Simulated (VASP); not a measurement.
# As in VASP: single point with PBE+D3(BJ)

Aim: the single point of As with PBE+D3(BJ).

Everything below comes from runs of VASP 6.6.1. Logs are shortened: lines on timing, memory, paths and dates and some standing lists are left out, and cuts for length are marked.

**1. The cell of the first run**

The cell holds a slab with vacuum, 2 atoms: a = 3.571 Å, b = 3.571 Å, c = 24.026 Å, α = 90.00°, β = 90.00°, γ = 120.00°.

**2. Single point, PBE+D3(BJ)**

File INCAR:

```
SYSTEM = As
PREC = Accurate ; ENCUT = 400
EDIFF = 1E-6 ; ISMEAR = 0
SIGMA = 0.04 ; LREAL = .False.
LASPH = .True. ; NELM = 120
ALGO = Normal ; ISIF = 2
LWAVE = .False. ; LCHARG = .True.
LDIPOL = .True. ; IDIPOL = 3
DIPOL = 0.5 0.5 0.677 ; GGA = PE
IVDW = 12 ; LELF = .True.
LVHAR = .True. ; LVACPOTAV = .True.
NBANDS = 12 ; GGA_COMPAT = .False.
NELMDL = -8
```

File KPOINTS:

```
Automatic mesh
0
Gamma
  12 12 1
  0 0 0
```

File POSCAR:

```
As
1.0
    3.5708955074      0.0000000000      0.0000000000
   -1.7854477537      3.0924862237      0.0000000000
    0.0000000000      0.0000000000     24.0261921965
As
2
Direct
    0.3333333333      0.6666666667      0.6479775488
    0.6666666667      0.3333333333      0.7060832450
```

Potentials or basis: VASP PAW PBE potentials, release 64 (As).

The run is started by

```bash
> cat potpaw_PBE.64/As/POTCAR > POTCAR
> mpirun -np 1 vasp_std > vasp.out
```

OUTCAR:

```text
SYSTEM = As
   PREC = Accurate
   ENCUT = 400
   EDIFF = 1E-6
   ISMEAR = 0
   LREAL = .False.
   LASPH = .True.
   NELM = 120
   ISIF = 2
   GGA = PE
   IVDW = 12
   NELMDL = -8
 IVDW          = 12

 ion  position               nearest neighbor table
   1  0.333  0.667  0.648-   2 2.49   2 2.49   2 2.49
   2  0.667  0.333  0.706-   1 2.49   1 2.49   1 2.49

  LATTYP: Found a hexagonal cell.
 ALAT       =     3.5708955074
 C/A-ratio  =     6.7283380728

  Lattice vectors:

 A1 = (   3.5708955074,   0.0000000000,   0.0000000000)
 A2 = (  -1.7854477537,   3.0924862237,   0.0000000000)
 A3 = (   0.0000000000,   0.0000000000,  24.0261921965)

Analysis of symmetry for initial positions (statically):
=====================================================================
 Subroutine PRICEL returns:
 Original cell was already a primitive cell.

 Routine SETGRP: Setting up the symmetry group for a
 hexagonal supercell.

 Subroutine GETGRP returns: Found 12 space group operations
 (whereof  6 operations were pure point group operations)
 out of a pool of 24 trial point group operations.

The static configuration has the point symmetry C_3v.
 The point group associated with its full space group is D_3d.

Analysis of symmetry for dynamics (positions and initial velocities):
=====================================================================
 Subroutine PRICEL returns:
 Original cell was already a primitive cell.

 Routine SETGRP: Setting up the symmetry group for a
 hexagonal supercell.

 Subroutine GETGRP returns: Found 12 space group operations
 (whereof  6 operations were pure point group operations)
 out of a pool of 24 trial point group operations.

The dynamic configuration has the point symmetry C_3v.
 The point group associated with its full space group is D_3d.

 Subroutine INISYM returns: Found 12 space group operations
 (whereof  6 operations are pure point group operations),
 and found     1 'primitive' translations

----------------------------------------------------------------------------------------

                                     Primitive cell

  volume of cell :     265.3199

  direct lattice vectors                    reciprocal lattice vectors
     3.570895507  0.000000000  0.000000000     0.280041798  0.161682208  0.000000000
    -1.785447754  3.092486224  0.000000000     0.000000000  0.323364415  0.000000000
     0.000000000  0.000000000 24.026192196     0.000000000  0.000000000  0.041621244

  length of vectors
     3.570895507  3.570895507 24.026192196     0.323364415  0.323364415  0.041621244

  position of ions in fractional coordinates (direct lattice)
     0.333333333  0.666666667  0.647977549
     0.666666667  0.333333333  0.706083245

  ion indices of the primitive-cell ions
   primitive index   ion index
                 1           1
                 2           2

----------------------------------------------------------------------------------------

 KPOINTS: Automatic mesh

Automatic generation of k-mesh.
 Grid dimensions read from file:
 generate k-points for:   12   12    1

 Generating k-lattice:

  Cartesian coordinates                     Fractional coordinates (reciprocal lattice)
     0.023336817  0.013473517  0.000000000     0.083333333  0.000000000  0.000000000
     0.000000000  0.026947035  0.000000000     0.000000000  0.083333333  0.000000000
     0.000000000  0.000000000  0.041621244     0.000000000  0.000000000  1.000000000

  Length of vectors
     0.026947035  0.026947035  0.041621244

  Shift w.r.t. Gamma in fractional coordinates (k-lattice)
     0.000000000  0.000000000  0.000000000

 Subroutine IBZKPT returns following result:
 ===========================================

 Found     19 irreducible k-points:

 Following reciprocal coordinates:
            Coordinates               Weight
  0.000000  0.000000  0.000000      1.000000
  0.083333  0.000000  0.000000      6.000000
  0.166667  0.000000  0.000000      6.000000
  0.250000  0.000000  0.000000      6.000000
  0.333333  0.000000  0.000000      6.000000
  0.416667  0.000000  0.000000      6.000000
[... 11 lines left out ...]
  0.333333  0.250000  0.000000     12.000000
  0.333333  0.333333  0.000000      2.000000
   k-points           NKPTS =     19   k-points in BZ     NKDIM =     19   number of bands    NBANDS=     12
   number of dos      NEDOS =    301   number of ions     NIONS =      2
   total plane-waves  NPLWV =  92160
   dimension x,y,z NGX =    24 NGY =   24 NGZ =  160
   dimension x,y,z NGXF=    48 NGYF=   48 NGZF=  320
   ions per type =               2
   NGX,Y,Z   is equivalent  to a cutoff of  11.17, 11.17, 11.07 a.u.
   NGXF,Y,Z  is equivalent  to a cutoff of  22.35, 22.35, 22.14 a.u.
 SYSTEM =  As
   PREC   = accura    normal or accurate (medium, high low for compatibility)
   ISTART =      0    job   : 0-new  1-cont  2-samecut
   ICHARG =      2    charge: 1-file 2-atom 10-const
   ISPIN  =      1    spin polarized calculation?
   LNONCOLLINEAR =      F non collinear calculations
   LSORBIT =      F    spin-orbit coupling
   LASPH  =      T    aspherical Exc in radial PAW
   ENCUT  =  400.0 eV  29.40 Ry    5.42 a.u.   5.82  5.82 39.18*2*pi/ulx,y,z
   NELM   =    120;   NELMIN=  2; NELMDL= -8     # of ELM steps
   EDIFF  = 0.1E-05   stopping-criterion for ELM
   LREAL  =      F    real-space projection
   EDIFFG = 0.1E-04   stopping-criterion for IOM
   NSW    =      0    number of steps for IOM
   IBRION =     -1    ionic relax: 0-MD 1-quasi-New 2-CG
   NFREE  =      0    steps in history (QN), initial steepest desc. (CG)
   ISIF   =      2    stress and relaxation
   ISYM   =      2    0-nonsym 1-usesym 2-fastsym
   POTIM  = 0.5000    time-step for ionic-motion
   TEBEG  =    0.0;   TEEND  =   0.0 temperature during run
   PSTRESS=    0.0 pullay stress
   NELECT =      10.0000    total number of electrons
   NUPDOWN=      -1.0000    fix difference up-down
   EMIN   =  10.00;   EMAX   =-10.00  energy-range for DOS
   EFERMI =   0.00;   METHOD = LEGACY
   ISMEAR =     0;   SIGMA  =   0.04  broadening in eV -4-tet -1-fermi 0-gaus
   EFERMI_NEDOS =   21; number of points for ismear=-14 and -15
   IALGO  =     38    algorithm
   IMIX   =      4    mixing-type and parameters
     AMIX     =   0.40;   BMIX     =  1.00
     AMIX_MAG =   1.60;   BMIX_MAG =  1.00
  volume/ion in A,a.u.               =     132.66       895.23
  Fermi-wavevector in a.u.,A,eV,Ry     =   0.548889  1.037251  4.099158  0.301280
  Thomas-Fermi vector in A             =   1.579779
   LORBIT       =      0    0 simple, 1 ext, 2 COOP (PROOUT), +10 PAW based schemes
   GGA     = PE    functional components
   LHFCALC =     F    Hartree Fock is set to
   AEXX    =    0.0000 exact exchange contribution
   IVDW    =    12    specifies the selected vdW correction
   LEPSILON=     F    determine dielectric tensor
   LRPA    =     F    only Hartree local field effects (RPA)
 non-spin polarized calculation
 Gauss-broadening in eV      SIGMA  =   0.04
  energy-cutoff  :      400.00
  volume of cell :      265.32
 maximum number of plane-waves:      4852
 NGX is ok and might be reduce to    24

 dipolmoment           0.000000      0.000000     -0.000000 electrons x Angstroem

 number of electron      10.0000000 magnetization

 dipolmoment           0.000000      0.000000      0.000001 electrons x Angstroem

 Free energy of the ion-electron system (eV)
  ---------------------------------------------------
  ext. energy  EPLUGINS =         0.00000000
  ---------------------------------------------------
  free energy    TOTEN  =        -9.32792113 eV

  energy without entropy =       -9.32792113  energy(sigma->0) =       -9.32792113

 E-fermi :  -3.5100     XC(G=0):  -2.1941

 val. band max:       -3.7016701553   @ k =   0.0000   0.0000   0.0000
 cond. band min:      -2.1437969822   @ k =   0.3333   0.0000   0.0000
 fundamental gap:      1.5578731731
 Fermi energy:        -3.5100227245

 k-point     1 :       0.0000    0.0000    0.0000
  band No.  band energies     occupation
      1     -17.3849      2.00000
      2     -10.9709      2.00000
      3      -4.3816      2.00000
      4      -3.7017      2.00000
      5      -3.7017      2.00000
      6      -1.6632      0.00000
      7      -0.1776      0.00000
      8      -0.1776      0.00000
      9       1.0694      0.00000
     10       1.3190      0.00000
     11       1.8440      0.00000
     12       2.2221      0.00000

 k-point     2 :       0.0833    0.0000    0.0000
  band No.  band energies     occupation
      1     -17.2902      2.00000
      2     -10.9520      2.00000
      3      -4.6181      2.00000
      4      -4.3329      2.00000
      5      -3.9165      2.00000
      6      -1.0587      0.00000
      7      -0.2770      0.00000
      8       0.0401      0.00000
      9       1.2094      0.00000
     10       1.4316      0.00000
     11       1.9528      0.00000
     12       2.3354      0.00000

 k-point     3 :       0.1667    0.0000    0.0000
  band No.  band energies     occupation
      1     -17.0089      2.00000
      2     -10.9434      2.00000
      3      -5.9875      2.00000
      4      -4.3907      2.00000
      5      -4.2237      2.00000
      6      -1.4427      0.00000
      7       0.4337      0.00000
      8       0.4629      0.00000
      9       1.5543      0.00000
     10       1.7840      0.00000
     11       2.2739      0.00000
     12       2.6594      0.00000
[... 211 lines left out ...]
 k-point    18 :       0.3333    0.2500    0.0000
  band No.  band energies     occupation
      1     -14.3796      2.00000
      2     -13.1260      2.00000
      3      -7.9806      2.00000
      4      -6.2668      2.00000
      5      -5.3356      2.00000
      6      -1.5478      0.00000
      7       0.3546      0.00000
      8       0.9812      0.00000
      9       4.0402      0.00000
     10       4.6298      0.00000
     11       4.8496      0.00000
     12       5.3753      0.00000

 k-point    19 :       0.3333    0.3333    0.0000
  band No.  band energies     occupation
      1     -13.7352      2.00000
      2     -13.7352      2.00000
      3      -8.2208      2.00000
      4      -5.7799      2.00000
      5      -5.7799      2.00000
      6      -1.8027      0.00000
      7       0.8506      0.00000
      8       0.8506      0.00000
      9       4.3440      0.00000
     10       5.2746      0.00000
     11       5.2746      0.00000
     12       6.0474      0.00000

------------------------ aborting loop because EDIFF is reached ----------------------------------------

 vacuum level on the upper side and lower side of the slab       (xc-potential included)        -0.133        -0.129

 Edisp (eV)   -0.42387

 E8    (eV) :    -0.1923

  FORCE on cell =-STRESS in cart. coord.  units (eV):
  Direction    XX          YY          ZZ          XY          YZ          ZX
  --------------------------------------------------------------------------------------
  -------------------------------------------------------------------------------------
  Total       0.08619     0.08619     0.15823     0.00000     0.00000     0.00000
  in kB       0.52050     0.52050     0.95547     0.00000     0.00000     0.00000
  external pressure =        0.67 kB  Pullay stress =        0.00 kB

 VOLUME and BASIS-vectors are now :
 -----------------------------------------------------------------------------
  energy-cutoff  :      400.00
  volume of cell :      265.32
      direct lattice vectors                 reciprocal lattice vectors
     3.570895507  0.000000000  0.000000000     0.280041798  0.161682208  0.000000000
    -1.785447754  3.092486224  0.000000000     0.000000000  0.323364415  0.000000000
     0.000000000  0.000000000 24.026192196     0.000000000  0.000000000  0.041621244

 POSITION                                       TOTAL-FORCE (eV/Angst)
 -----------------------------------------------------------------------------------
     -0.00000      2.06166     15.56843         0.000000      0.000000     -0.118937
      1.78545      1.03083     16.96449        -0.000000     -0.000000      0.118937
 -----------------------------------------------------------------------------------
    total drift:                               -0.000000     -0.000000      0.000003

  FREE ENERGIE OF THE ION-ELECTRON SYSTEM (eV)
  ---------------------------------------------------
  free  energy   TOTEN  =        -9.7517904583 eV

  energy  without entropy=       -9.7517904583  energy(sigma->0) =       -9.75179046

 vacuum level on the upper side and lower side of the slab         1.593         1.593
```

It took 2 min on 1 thread of Intel Xeon (Emerald Rapids), shared host; peak memory 0.29 GiB.

Results:

```yaml
Free_energy: -9.7518 eV
Largest_force: 0.119 eV/Å
Band_gap_on_the_k_mesh: 1.56 eV (least direct gap 2.04 eV)
Dispersion_energy_per_atom: -0.212 eV
Ionisation_potential_of_the_upper_face: 5.29 eV
```

Forces in eV/Å, atoms in the order of the input:
```
As   0.000  0.000 -0.119
As   0.000  0.000  0.119
```
